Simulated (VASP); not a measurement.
# InSe (P-1) in VASP: single point with r2SCAN

Aim: the single point of InSe with r2SCAN.

Everything below comes from runs of VASP 6.6.1. Logs are shortened: lines on timing, memory, paths and dates and some standing lists are left out, and cuts for length are marked.

### Step 1. The cell of the first run

The typed cell holds 8 atoms: a = 5.075 Å, b = 4.101 Å, c = 11.086 Å, α = 83.63°, β = 96.04°, γ = 90.00°.

### Step 2. Single point, r2SCAN (the part above a cut slid along it)

POSCAR

```
InSe
1.0
    1.6423826481      0.0000000000     -4.8022569849
    0.0000000000      4.1010986990      0.0000000000
    9.9883521902      1.2303296097      4.6485534015
In Se
4 4
Direct
    0.8403378929     -0.1164511994      0.3881706646
    0.3403378929      0.2335488006      0.8881706646
    0.1596621071     -0.1835488006      0.6118293354
    0.6596621071      0.4664511994      0.1118293354
    0.9932942975     -0.0485532112      0.1618440374
    0.4932942975      0.3014467888      0.6618440374
    0.0067057025     -0.2514467888      0.8381559626
    0.5067057025      0.3985532112      0.3381559626
```

INCAR.step1

```
SYSTEM = InSe
PREC     = Accurate       ! precision mode
ENCUT    = 520            ! plane-wave cutoff, eV
ISMEAR   = 0              ! smearing method
SIGMA    = 0.05           ! smearing width, eV
LREAL    = .False.        ! projectors in reciprocal space
LASPH    = .True.         ! aspherical terms in the spheres
NELM     = 100            ! most SCF steps
NBANDS   = 48             ! bands
GGA      = PE             ! functional
ALGO     = Normal         ! electronic algorithm
EDIFF    = 1E-4           ! SCF threshold, eV
LWAVE    = .True.         ! write WAVECAR
LCHARG   = .False.        ! write CHGCAR
```

INCAR.step2

```
SYSTEM = InSe
PREC     = Accurate       ! precision mode
ENCUT    = 520            ! plane-wave cutoff, eV
EDIFF    = 1E-6           ! SCF threshold, eV
ISMEAR   = 0              ! smearing method
SIGMA    = 0.05           ! smearing width, eV
LREAL    = .False.        ! projectors in reciprocal space
LASPH    = .True.         ! aspherical terms in the spheres
NELM     = 100            ! most SCF steps
ALGO     = Normal         ! electronic algorithm
ISIF     = 2              ! what is computed and relaxed
LWAVE    = .False.        ! write WAVECAR
LCHARG   = .True.         ! write CHGCAR
METAGGA  = R2SCAN         ! meta-GGA
LMIXTAU  = .True.       
LELF     = .True.         ! ELF
LVHAR    = .True.       
NBANDS   = 48             ! bands
ISTART   = 1
```

KPOINTS

```
Automatic mesh
0
Gamma
  5 7 3
  0 0 0
```

Potentials or basis: VASP PAW PBE potentials, release 64 (In_d, Se).

The run is started by

```sh
$ cat potpaw_PBE.64/In_d/POTCAR potpaw_PBE.64/Se/POTCAR > POTCAR
$ cp INCAR.step1 INCAR
$ mpirun -np 1 vasp_std > vasp.out
$ cp INCAR.step2 INCAR
$ mpirun -np 1 vasp_std > vasp.out
```

OUTCAR:

```text
SYSTEM = InSe
   PREC = Accurate
   ENCUT = 520
   EDIFF = 1E-6
   ISMEAR = 0
   LREAL = .False.
   LASPH = .True.
   NELM = 100
   ISIF = 2
   METAGGA = R2SCAN
   ISTART = 1

 ion  position               nearest neighbor table
   1  0.840  0.884  0.388-   8 2.68   8 2.68   5 2.69   3 2.80   4 3.70   4 3.70
   2  0.340  0.234  0.888-   7 2.68   7 2.68   6 2.69   4 3.06   3 3.70   3 3.70   4 4.01
   3  0.160  0.816  0.612-   6 2.68   6 2.68   7 2.69   1 2.80   2 3.70   2 3.70
   4  0.660  0.466  0.112-   5 2.68   5 2.68   8 2.69   2 3.06   1 3.70   1 3.70   2 4.01
   5  0.993  0.951  0.162-   4 2.68   4 2.68   1 2.69
   6  0.493  0.301  0.662-   3 2.68   3 2.68   2 2.69
   7  0.007  0.749  0.838-   2 2.68   2 2.68   3 2.69
   8  0.507  0.399  0.338-   1 2.68   1 2.68   4 2.69

  LATTYP: Found a triclinic cell.
 ALAT       =     5.0753416547
 B/A-ratio  =     1.2856651553
 C/A-ratio  =     2.1842024092
 COS(alpha) =     0.0120708213
 COS(beta)  =     0.1051995817
 COS(gamma) =     0.7778074998

  Lattice vectors:

 A1 = (  -1.6423826481,   0.0000000000,   4.8022569849)
 A2 = (  -1.6423826481,  -4.1010986990,   4.8022569849)
 A3 = (   9.9883521902,   1.2303296097,   4.6485534015)

Analysis of symmetry for initial positions (statically):
=====================================================================
 Subroutine PRICEL returns:
 Original cell was already a primitive cell.

 Routine SETGRP: Setting up the symmetry group for a
 triclinic supercell.

 Subroutine GETGRP returns: Found  2 space group operations
 (whereof  1 operations were pure point group operations)
 out of a pool of  2 trial point group operations.

The static configuration has the point symmetry C_1 .
 The point group associated with its full space group is S_2 .

Analysis of symmetry for dynamics (positions and initial velocities):
=====================================================================
 Subroutine PRICEL returns:
 Original cell was already a primitive cell.

 Routine SETGRP: Setting up the symmetry group for a
 triclinic supercell.

 Subroutine GETGRP returns: Found  2 space group operations
 (whereof  1 operations were pure point group operations)
 out of a pool of  2 trial point group operations.

The dynamic configuration has the point symmetry C_1 .
 The point group associated with its full space group is S_2 .

 Subroutine INISYM returns: Found  2 space group operations
 (whereof  1 operations are pure point group operations),
 and found     1 'primitive' translations

----------------------------------------------------------------------------------------

                                     Primitive cell

  volume of cell :     228.0266

  direct lattice vectors                    reciprocal lattice vectors
     1.642382648  0.000000000 -4.802256985     0.083605064  0.000000000 -0.179642301
     0.000000000  4.101098699  0.000000000    -0.025910835  0.243837097 -0.008861564
     9.988352190  1.230329610  4.648553402     0.086369451  0.000000000  0.029538546

  length of vectors
     5.075341655  4.101098699 11.085573470     0.198144298  0.245369983  0.091280927

  position of ions in fractional coordinates (direct lattice)
     0.840337893  0.883548801  0.388170665
     0.340337893  0.233548801  0.888170665
     0.159662107  0.816451199  0.611829335
     0.659662107  0.466451199  0.111829335
     0.993294298  0.951446789  0.161844037
     0.493294298  0.301446789  0.661844037
     0.006705702  0.748553211  0.838155963
     0.506705702  0.398553211  0.338155963

  ion indices of the primitive-cell ions
   primitive index   ion index
                 1           1
                 2           2
                 3           3
                 4           4
                 5           5
                 6           6
                 7           7
                 8           8

----------------------------------------------------------------------------------------

 KPOINTS: Automatic mesh

Automatic generation of k-mesh.
 Grid dimensions read from file:
 generate k-points for:    5    7    3

 Generating k-lattice:

  Cartesian coordinates                     Fractional coordinates (reciprocal lattice)
     0.016721013  0.000000000 -0.035928460     0.200000000  0.000000000  0.000000000
    -0.003701548  0.034833871 -0.001265938     0.000000000  0.142857143 -0.000000000
     0.028789817  0.000000000  0.009846182    -0.000000000  0.000000000  0.333333333

  Length of vectors
     0.039628860  0.035052855  0.030426976

  Shift w.r.t. Gamma in fractional coordinates (k-lattice)
     0.000000000  0.000000000  0.000000000

 Subroutine IBZKPT returns following result:
 ===========================================

 Found     53 irreducible k-points:

 Following reciprocal coordinates:
            Coordinates               Weight
  0.000000  0.000000  0.000000      1.000000
  0.200000  0.000000  0.000000      2.000000
  0.400000  0.000000  0.000000      2.000000
 -0.000000  0.142857 -0.000000      2.000000
  0.200000  0.142857  0.000000      2.000000
  0.400000  0.142857  0.000000      2.000000
[... 16 lines left out ...]
 -0.200000  0.000000  0.333333      2.000000
  0.000000  0.142857  0.333333      2.000000
 [... further k-points ...]
   k-points           NKPTS =     53   k-points in BZ     NKDIM =     53   number of bands    NBANDS=     48
   number of dos      NEDOS =    301   number of ions     NIONS =      8
   total plane-waves  NPLWV = 107520
   dimension x,y,z NGX =    40 NGY =   32 NGZ =   84
   dimension x,y,z NGXF=    80 NGYF=   64 NGZF=  168
   ions per type =               4   4
   NGX,Y,Z   is equivalent  to a cutoff of  13.10, 12.97, 12.60 a.u.
   NGXF,Y,Z  is equivalent  to a cutoff of  26.20, 25.94, 25.19 a.u.
 SYSTEM =  InSe
   PREC   = accura    normal or accurate (medium, high low for compatibility)
   ISTART =      1    job   : 0-new  1-cont  2-samecut
   ICHARG =      0    charge: 1-file 2-atom 10-const
   ISPIN  =      1    spin polarized calculation?
   LNONCOLLINEAR =      F non collinear calculations
   LSORBIT =      F    spin-orbit coupling
   LASPH  =      T    aspherical Exc in radial PAW
   ENCUT  =  520.0 eV  38.22 Ry    6.18 a.u.   9.44  7.63 20.61*2*pi/ulx,y,z
   NELM   =    100;   NELMIN=  2; NELMDL=  0     # of ELM steps
   EDIFF  = 0.1E-05   stopping-criterion for ELM
   LREAL  =      F    real-space projection
[... 7 lines left out ...]
   TEBEG  =    0.0;   TEEND  =   0.0 temperature during run
   PSTRESS=    0.0 pullay stress
   NELECT =      76.0000    total number of electrons
   NUPDOWN=      -1.0000    fix difference up-down
   EMIN   =  10.00;   EMAX   =-10.00  energy-range for DOS
   EFERMI =   0.00;   METHOD = LEGACY
   ISMEAR =     0;   SIGMA  =   0.05  broadening in eV -4-tet -1-fermi 0-gaus
   EFERMI_NEDOS =   21; number of points for ismear=-14 and -15
   IALGO  =     38    algorithm
   IMIX   =      4    mixing-type and parameters
     AMIX     =   0.40;   BMIX     =  1.00
     AMIX_MAG =   1.60;   BMIX_MAG =  1.00
  volume/ion in A,a.u.               =      28.50       192.35
  Fermi-wavevector in a.u.,A,eV,Ry     =   1.135057  2.144946 17.529115  1.288354
  Thomas-Fermi vector in A             =   2.271761
   LORBIT       =      0    0 simple, 1 ext, 2 COOP (PROOUT), +10 PAW based schemes
   METAGGA = R2SCAN    functional components
   LHFCALC =     F    Hartree Fock is set to
   AEXX    =    0.0000 exact exchange contribution
   IVDW    =     0    specifies the selected vdW correction
   LEPSILON=     F    determine dielectric tensor
   LRPA    =     F    only Hartree local field effects (RPA)
 non-spin polarized calculation
 Gauss-broadening in eV      SIGMA  =   0.05
  energy-cutoff  :      520.00
  volume of cell :      228.03
 maximum number of plane-waves:      6161
 NGX is ok and might be reduce to    40

 number of electron      76.0000004 magnetization

 Free energy of the ion-electron system (eV)
  ---------------------------------------------------
  ext. energy  EPLUGINS =         0.00000000
  ---------------------------------------------------
  free energy    TOTEN  =      -152.28687877 eV

  energy without entropy =     -152.28687877  energy(sigma->0) =     -152.28687877

 E-fermi :   4.0938     XC(G=0):  -9.6178

 val. band max:        3.8538976880   @ k =  -0.2000   0.0000   0.3333
 cond. band min:       4.8005638842   @ k =  -0.2000  -0.4286   0.3333
 fundamental gap:      0.9466661961
 Fermi energy:         4.0938450225

 k-point     1 :       0.0000    0.0000    0.0000
  band No.  band energies     occupation
      1     -11.2839      2.00000
      2     -11.2478      2.00000
      3     -11.1441      2.00000
      4     -11.0291      2.00000
      5     -10.9697      2.00000
      6     -10.9565      2.00000
[... 40 lines left out ...]
     47       9.5249      0.00000
     48       9.6945      0.00000

 k-point     2 :       0.2000    0.0000    0.0000
  band No.  band energies     occupation
      1     -11.2873      2.00000
      2     -11.2526      2.00000
      3     -11.1516      2.00000
      4     -11.0312      2.00000
      5     -10.9736      2.00000
      6     -10.9456      2.00000
[... 40 lines left out ...]
     47       9.2427      0.00000
     48       9.6041      0.00000

 k-point     3 :       0.4000    0.0000    0.0000
  band No.  band energies     occupation
      1     -11.2899      2.00000
      2     -11.2639      2.00000
      3     -11.1610      2.00000
      4     -11.0348      2.00000
      5     -10.9740      2.00000
      6     -10.9419      2.00000
[... 40 lines left out ...]
     47       9.1639      0.00000
     48       9.4666      0.00000

 k-point     4 :      -0.0000    0.1429   -0.0000
  band No.  band energies     occupation
      1     -11.2832      2.00000
      2     -11.2531      2.00000
      3     -11.1527      2.00000
      4     -11.0460      2.00000
      5     -11.0048      2.00000
      6     -10.9687      2.00000
[... 958 lines left out ...]
     47       9.3338      0.00000
     48       9.5684      0.00000

 k-point    23 :      -0.2000    0.0000    0.3333
  band No.  band energies     occupation
      1     -11.2860      2.00000
      2     -11.2537      2.00000
      3     -11.1533      2.00000
      4     -11.0304      2.00000
      5     -10.9711      2.00000
      6     -10.9512      2.00000
[... 40 lines left out ...]
     47       9.3897      0.00000
     48       9.5107      0.00000

 k-point    24 :       0.0000    0.1429    0.3333
  band No.  band energies     occupation
      1     -11.2742      2.00000
      2     -11.2616      2.00000
      3     -11.1591      2.00000
      4     -11.0470      2.00000
      5     -11.0069      2.00000
      6     -10.9712      2.00000
[... 40 lines left out ...]
     47       9.0354      0.00000
     48       9.8282      0.00000

 [... further k-points ...]

------------------------ aborting loop because EDIFF is reached ----------------------------------------

  FORCE on cell =-STRESS in cart. coord.  units (eV):
  Direction    XX          YY          ZZ          XY          YZ          ZX
  --------------------------------------------------------------------------------------
  -------------------------------------------------------------------------------------
  Total       -0.9860612     -0.3093906      0.5406647     -2.9511579      1.3148901     -0.2543493
  in kB       -6.9283369     -2.1738634      3.7988589    -20.7356459      9.2387789     -1.7871280
  external PRESSURE =      -1.7677805 kB  Pullay stress =       0.0000000 kB

 VOLUME and BASIS-vectors are now :
 -----------------------------------------------------------------------------
  energy-cutoff  :      520.00
  volume of cell :      228.03
      direct lattice vectors                 reciprocal lattice vectors
     1.642382648  0.000000000 -4.802256985     0.083605064  0.000000000 -0.179642301
     0.000000000  4.101098699  0.000000000    -0.025910835  0.243837097 -0.008861564
     9.988352190  1.230329610  4.648553402     0.086369451  0.000000000  0.029538546

 POSITION                                       TOTAL-FORCE (eV/Angst)
 -----------------------------------------------------------------------------------
      5.25734      4.10110     -2.23109        -0.006318     -0.006135      0.004652
      9.43033      2.05055      2.49432         0.651064      0.447198     -0.027841
      6.37339      4.10110      2.07738         0.006318      0.006135     -0.004652
      2.20041      2.05055     -2.64802        -0.651064     -0.447198      0.027841
      3.24792      4.10110     -4.01771         0.085866     -0.292882     -0.154442
      7.42091      2.05055      0.70769        -0.055133      0.003194     -0.073405
      8.38281      4.10110      3.86401        -0.085866      0.292882      0.154442
      4.20983      2.05055     -0.86139         0.055133     -0.003194      0.073405
 -----------------------------------------------------------------------------------
    total drift:                                0.000004     -0.000027      0.000008

  FREE ENERGIE OF THE ION-ELECTRON SYSTEM (eV)
  ---------------------------------------------------
  free  energy   TOTEN  =      -152.2868787744 eV

  energy  without entropy=     -152.2868787744  energy(sigma->0) =     -152.28687877
```

Run time: 58 min. Hardware: 1 thread of Oxide Virtual Turin-like, shared host; peak memory 0.61 GiB.

What came out:

```
Free energy            : -152.2869 eV
Pressure               : -0.2 GPa
Largest force          : 0.790 eV/Å
Band gap on the k mesh : 0.95 eV (least direct gap 1.33 eV)
```

Forces in eV/Å, atoms in the order of the input:
```
In  -0.006 -0.006  0.005
In   0.651  0.447 -0.028
In   0.006  0.006 -0.005
In  -0.651 -0.447  0.028
Se   0.086 -0.293 -0.154
Se  -0.055  0.003 -0.073
Se  -0.086  0.293  0.154
Se   0.055 -0.003  0.073
```

Caveat: the cell differs from its parent crystal (the part above a cut slid along it); the PAW data sets were made with another functional, which shifts forces and pressure a little; spin-orbit coupling is left out, which moves the levels of the heavy elements. A k mesh can miss the band edges.
